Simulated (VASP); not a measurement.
## P: single point with PBE

The system is P.

```
CELL_PARAMETERS angstrom
2.46622 -3.43506 0.00000
2.46622 3.43506 0.00000
0.00000 0.00000 3.44473
ATOMIC_POSITIONS crystal
P 0.75000 0.25000 0.50001
P 0.25000 0.75000 0.49999
P 0.00000 0.00000 0.00000
P 0.50000 0.50000 0.00000
```

The cell was generated, and may not be a known phase.

```
Program                : VASP 6.6.1
Task                   : single point
Functional             : PBE
Potentials or basis    : VASP PAW PBE potentials, release 64 (P)
Cutoff                 : 520 eV
k mesh                 : 6 × 6 × 6
Occupations            : gaussian, width 0.1 eV
Spin                   : no spin polarisation
Dipole correction      : no
Further INCAR settings : ALGO = Normal; EDIFF = 1e-06; NBANDS = 18
```

```
Pressure               : -0.5 GPa
Band gap on the k mesh : zero (bands 10 and 11 overlap by 3.06 eV)
```

Stress tensor (GPa, compression positive):
```
-0.35  0.00  0.00
 0.00 -0.67  0.00
 0.00  0.00 -0.38
```

Levels at points of the mesh, in eV from the Fermi level:
```
           k point  band 6  band 7  band 8  band 9  band 10  band 11  band 12  band 13  band 14  band 15
(0.00, 0.00, 0.00)   -6.14   -5.27   -5.22    0.40     0.40     1.00     3.36     3.36     4.60     5.16
(0.50, 0.00, 0.00)   -3.44   -2.67   -2.67   -2.31    -2.31     2.13     2.13     2.67     2.67     3.94
(0.50, 0.50, 0.00)   -2.44   -2.32   -2.28   -2.02    -1.71    -0.99    -0.99     4.54     4.71     4.76
(0.00, 0.00, 0.50)   -5.44   -5.19   -5.19   -2.41    -2.41    -0.94    -0.94     0.98     0.98     6.75
(0.50, 0.00, 0.50)   -5.16   -5.16   -5.16   -0.27    -0.27    -0.27    -0.27     5.43     5.43     5.43
(0.50, 0.50, 0.50)   -8.68   -6.15   -6.15    0.44     0.44     3.40     3.40     7.08     7.08     7.48
```

Wall time 25 s on 1 thread of Intel(R) Xeon(R) Platinum 8488C (Sapphire Rapids) (shared host), peak memory 0.18 GiB.
